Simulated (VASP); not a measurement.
Set up this calculation in VASP 6.6.1, as the native input.

```yaml
Task: single point
Functional: PBE
Potentials_or_basis: VASP PAW PBE potentials, release 64 (Si, Ge_d)
Cutoff: 500 eV
k_mesh: 4 × 4 × 4
Occupations: gaussian, width 0.01 eV
Spin: no spin polarisation
Dipole_correction: no
Further_INCAR_settings: ALGO = Normal; EDIFF = 1e-06; NBANDS = 21
```

The structure of Si3Ge lies in POSCAR:

```
Si3Ge
1.0
    1.9426527489      1.1215910875      6.3409676215
   -1.9426527489      1.1215910875      6.3409676215
    0.0000000000     -2.2431821750      6.3409676214
Si Ge
3 1
Direct
    1.0013363433      0.0013363433      0.0013363433
    0.4987055952      0.4987055952      0.4987055952
    0.3750071689      0.3750071689      0.3750071689
    0.8749508926      0.8749508926      0.8749508926
```

One way to write it, as run:

INCAR

```
  PREC = Accurate
  ENCUT = 500
  EDIFF = 1E-6
  ISMEAR = 0
  SIGMA = 0.01
  LREAL = F
  LASPH = T
  NELM = 120
  ALGO = Normal
  ISIF = 2
  LWAVE = F
  LCHARG = F
  GGA = PE
  NBANDS = 21
  GGA_COMPAT = F
```

KPOINTS

```
regular mesh
0
Gamma
  4 4 4
```

Potentials or basis: VASP PAW PBE potentials, release 64 (Si, Ge_d).

Launch:

```console
$ cat potpaw_PBE.64/Si/POTCAR potpaw_PBE.64/Ge_d/POTCAR > POTCAR
$ mpirun -np 1 vasp_std > vasp.out
```

Results of the run:

```
Pressure               : 1.9 GPa
Largest force          : 0.091 eV/Å
Band gap on the k mesh : 0.58 eV (least direct gap 1.12 eV)
```

Caveat: the k points lie up to 0.47 Å⁻¹ apart.

It took 92 s on 1 thread of Intel(R) Xeon(R) Processor (Emerald Rapids), on a shared host, peak memory 0.34 GiB.
